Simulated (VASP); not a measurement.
Set up this calculation in VASP 6.6.1, as the native input.

- Task: relaxation of cell and atoms
- Functional: PBE
- Potentials or basis: VASP PAW PBE potentials, release 64 (Mg, Cd, Te)
- Cutoff: 600 eV
- k mesh: 4 × 4 × 4
- Occupations: gaussian, width 0.2 eV
- Spin: no spin polarisation
- Dipole correction: no
- Further INCAR settings: ALGO = Fast; EDIFF = 1e-06; IBRION = 2; EDIFFG = -0.08; NSW = 36; ISIF = 3

The structure of Mg3Cd2Te3 lies in POSCAR:

```
Mg3Cd2Te3
1.0
   -3.2907855900      3.2907855900      5.7723107200
    3.2907855900     -3.2907855900      5.7723107200
    3.2907855900      3.2907855900     -5.7723107200
Mg Cd Te
3 2 3
Direct
    0.5000000000      0.5000000000      0.0000000000
    0.5000000000      0.0000000000      0.5000000000
    0.0000000000      0.5000000000      0.5000000000
    0.2616624200      0.2616624200      0.0000000000
    0.7383375800      0.7383375800      0.0000000000
    0.7500000000      0.2500000000      0.5000000000
    0.2500000000      0.7500000000      0.5000000000
    0.0000000000      0.0000000000      0.0000000000
```

The cell was generated, and may not be a known phase.

The input as run:

INCAR

```
PREC = Accurate
ENCUT = 600
EDIFF = 1E-6
ISMEAR = 0
SIGMA = 0.2
LREAL = F
LASPH = T
NELM = 80
ALGO = Fast
ISIF = 3
LWAVE = F
LCHARG = F
GGA = PE
IBRION = 2
NSW = 36
EDIFFG = -0.08
```

KPOINTS

```
Automatic mesh
0
Gamma
  4 4 4
```

Potentials or basis: VASP PAW PBE potentials, release 64 (Mg, Cd, Te).

The run is started by

```bash
$ cat potpaw_PBE.64/Mg/POTCAR potpaw_PBE.64/Cd/POTCAR potpaw_PBE.64/Te/POTCAR > POTCAR
$ mpirun -np 1 vasp_std > vasp.out
```

It gave:

```json
{"Relaxed volume": "28.50 Å³/atom", "Relaxed cell": "a = 7.427 Å, b = 7.427 Å, c = 7.427 Å, α = 131.05°, β = 131.05°, γ = 71.73°", "Space group after relaxing (to 0.1 Å)": "I4/mmm (No. 139)", "Energy gained by relaxing": "49.5 meV/atom", "Ionic steps": "11", "Pressure after relaxing": "0.0 GPa", "Largest force after relaxing": "0.077 eV/Å", "Band gap on the k mesh": "zero (bands 24 and 25 overlap by 1.35 eV)"}
```

Caveat: spin-orbit coupling is left out, which moves the levels of the heavy elements; the relaxation stopped at a loose force limit of 0.08 eV/Å, so its end isn't a converged minimum.

Wall time 14 min on 1 thread of Intel(R) Xeon(R) Platinum 8559C (Emerald Rapids), with other jobs on the host, peak memory 0.58 GiB.
